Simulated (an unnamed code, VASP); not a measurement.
**One calculation of Bi2Te3, two programs**

INCAR

```
PREC = Accurate
ENCUT = 520
EDIFF = 1E-7
ISMEAR = 0
SIGMA = 0.03
LREAL = F
LASPH = T
NELM = 100
ALGO = Normal
ISIF = 2
LWAVE = F
LCHARG = F
GGA = PS
NBANDS = 32
```

Contents of KPOINTS:

```
regular mesh
0
Gamma
  12 12 12
```

POSCAR

```
Bi2Te3
1.0
    2.0151858549      1.1634680958     10.5120762518
   -2.0151858549      1.1634680958     10.5120762518
    0.0000000000     -2.3269361916     10.5120762518
Bi Te
2 3
Direct
    0.3998250490      0.3998250490      0.3998250490
    0.6001749510      0.6001749510      0.6001749510
    0.0000000000      0.0000000000      0.0000000000
    0.2100063517      0.2100063517      0.2100063517
    0.7899936483      0.7899936483      0.7899936483
```

Input for the unnamed code:

```yaml
crystal:
  lattice:
    - [2.0151858549, 1.1634680958, 10.5120762518]
    - [-2.0151858549, 1.1634680958, 10.5120762518]
    - [0.0, -2.3269361916, 10.5120762518]
  atoms:
    - { symbol: Bi, position: [0.399825049, 0.399825049, 0.399825049] }
    - { symbol: Bi, position: [0.600174951, 0.600174951, 0.600174951] }
    - { symbol: Te, position: [0.0, 0.0, 0.0] }
    - { symbol: Te, position: [0.2100063517, 0.2100063517, 0.2100063517] }
    - { symbol: Te, position: [0.7899936483, 0.7899936483, 0.7899936483] }
basis:
  ecutwfc: 420
kpoints:
  mp_grid: { grid: [12, 12, 12] }
hamiltonian:
  xc: pbesol
scf:
  occupations: { method: gaussian, width: 0.03 }
output:
  forces: true
  stress: true
  eigenvalues: true
```

Change from the starting cell: strain -0.080 along x and y, +0.040 along z, atoms carried along.

Alike in both runs: task single point; functional PBEsol; k mesh 12 × 12 × 12; occupations gaussian, width 0.03 eV; no spin polarisation.

```csv
,VASP,unnamed code
version,VASP 6.6.1,unnamed code
potentials or method,"VASP PAW PBE potentials, release 64 (Bi_d, Te)","scalar-relativistic, plane waves, PAW"
plane-wave cutoff (eV),520,420
valence electrons in the cell,48,78
```

The unnamed code gave:

* gap on the k mesh at the Fermi level (eV): none
* pressure (GPa): 8.3
* traceless stress, the component that is largest in VASP (GPa): -2.57
* rms of the force components (eV/Å): 0.298

Problem. Estimate VASP's values.

Solution. gap on the k mesh at the Fermi level (eV): none; pressure (GPa): 8.3; traceless stress, the component that is largest in VASP (GPa): -2.54; rms of the force components (eV/Å): 0.311.

VASP's potentials were made for PBE, not for PBEsol. Atom by atom the forces differ by 0.013 eV/Å (rms over components). A gap of «none» marks a metal or a gap that the smearing closes. VASP's potentials hold 48 valence electrons a cell and the unnamed code's 78, so a difference there can come from the potentials and not from the codes.

Neither program's run includes spin-orbit coupling.

Time and hardware:

- unnamed code: 21 s of wall time on 2 threads of an Intel Xeon 6975P-C (Granite Rapids), started by `dft run input.yaml --threads 2 --pin off --max-ram 5120MiB --backend cpu --events-out ev --progress --plain --runs-dir out`.

Each run was timed once on a host shared with other jobs, which can slow it. A run may also have computed things that aren't shown. The unnamed code was a development build.
